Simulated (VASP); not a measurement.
Wanted: the native input for a VASP 6.6.1 run.

```yaml
Task: single point
Functional: PBE
Potentials_or_basis: VASP PAW PBE potentials, release 64 (Zn, F)
Cutoff: 520 eV
k_mesh: 5 × 5 × 5
Occupations: gaussian, width 0.01 eV
Spin: no spin polarisation
Dipole_correction: no
Further_INCAR_settings: ALGO = Normal; EDIFF = 1e-07; NBANDS = 64
```

The structure of ZnF2 (HP-PdF2 type) lies in POSCAR:

```
ZnF2
1.0
    5.0408921131      0.0000000000      0.0000000000
    0.0000000000      5.0408921131      0.0000000000
    0.0000000000      0.0000000000      5.0408921131
Zn F
4 8
Direct
    0.0000000000      0.0000000000      0.0000000000
    0.5000000000      0.0000000000      0.5000000000
    0.5000000000      0.5000000000      0.0000000000
    0.0000000000      0.5000000000      0.5000000000
    0.3427658608      0.3427658608      0.3427658608
    0.6572341392      0.6572341392      0.6572341392
    0.1572341392      0.6572341392      0.8427658608
    0.8427658608      0.3427658608      0.1572341392
    0.8427658608      0.1572341392      0.6572341392
    0.1572341392      0.8427658608      0.3427658608
    0.6572341392      0.8427658608      0.1572341392
    0.3427658608      0.1572341392      0.8427658608
```

These files were run (other wordings do the same):

INCAR

```
PREC = Accurate
ENCUT = 520
EDIFF = 1E-7
ISMEAR = 0
SIGMA = 0.01
LREAL = F
LASPH = T
NELM = 100
ALGO = Normal
ISIF = 2
LWAVE = F
LCHARG = F
GGA = PE
NBANDS = 64
```

KPOINTS

```
Automatic mesh
0
Gamma
  5 5 5
```

Potentials or basis: VASP PAW PBE potentials, release 64 (Zn, F).

Command:

```console
$ cat potpaw_PBE.64/Zn/POTCAR potpaw_PBE.64/F/POTCAR > POTCAR
$ mpirun -np 1 vasp_std > vasp.out
```

Results of the run:

The pressure is 5.6 GPa. The largest force is 0.004 eV/Å and the band gap on the k mesh is 3.46 eV, direct.

Wall time 2.2 min on 1 thread of AMD EPYC 7R13 Processor (Zen 3), on a shared host, peak memory 0.24 GiB.
